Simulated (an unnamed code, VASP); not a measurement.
**KTaO3: VASP beside the unnamed code**

```
K Ta O
1.0
     3.98830    0.00000    0.00000
     0.00000    3.98830    0.00000
     0.00000    0.00000    3.98830
K Ta O
1 1 3
Direct
  0.50000 0.50000 0.50000
  0.00000 0.00000 0.00000
  0.50000 0.00000 0.00000
  0.00000 0.50000 0.00000
  0.00000 0.00000 0.50000
```

Alike in both runs: functional PBEsol; k mesh 6 × 6 × 6; occupations fermi-dirac, width 0.02 eV; no spin polarisation.

The unnamed code relaxed the structure, and its values are those at the end. VASP's run is a single point on that final structure, the one shown.

|  | VASP | unnamed code |
| --- | --- | --- |
| version | VASP 6.6.1 | unnamed code |
| potentials or method | VASP PAW PBE potentials, release 64 (K_sv, Ta_pv, O) | plane-wave PAW, scalar-relativistic |
| plane-wave cutoff (eV) | 600 | 420 |
| valence electrons in the cell | 38 | 40 |

```tsv
	VASP	unnamed code	unnamed code less VASP
gap on the k mesh at the Fermi level (eV)	2.09	2.13	+0.045
pressure (GPa)	0.1	-0.5	-0.59
```

VASP's potentials were made for PBE, not for PBEsol. The functional is the same, so the differences come from potentials, cutoffs and numerics. VASP's potentials hold 38 valence electrons a cell and the unnamed code's 40, so a difference there can come from the potentials and not from the codes. The unnamed code's warnings: stress scf threshold loose.

Neither program's run includes spin-orbit coupling.

Time and hardware:

|  | VASP | unnamed code |
| --- | --- | --- |
| wall time | not given | 11 s |
| run on | 1 core | 1 thread |
| processor | Intel Xeon 8259CL | Intel Xeon at 2.6 GHz (Ice Lake) |
| launch command | `mpirun -np 1 vasp_std > vasp.out` | `dft run input.yaml --threads 1 --pin off --max-ram 2560MiB --backend cpu --events-out ev --progress --plain --runs-dir out` |

Each run was timed once on a host shared with other jobs, which can slow it. The unnamed code's time covers its whole relaxation. The unnamed code was a development build. These times show the scale of the cost.
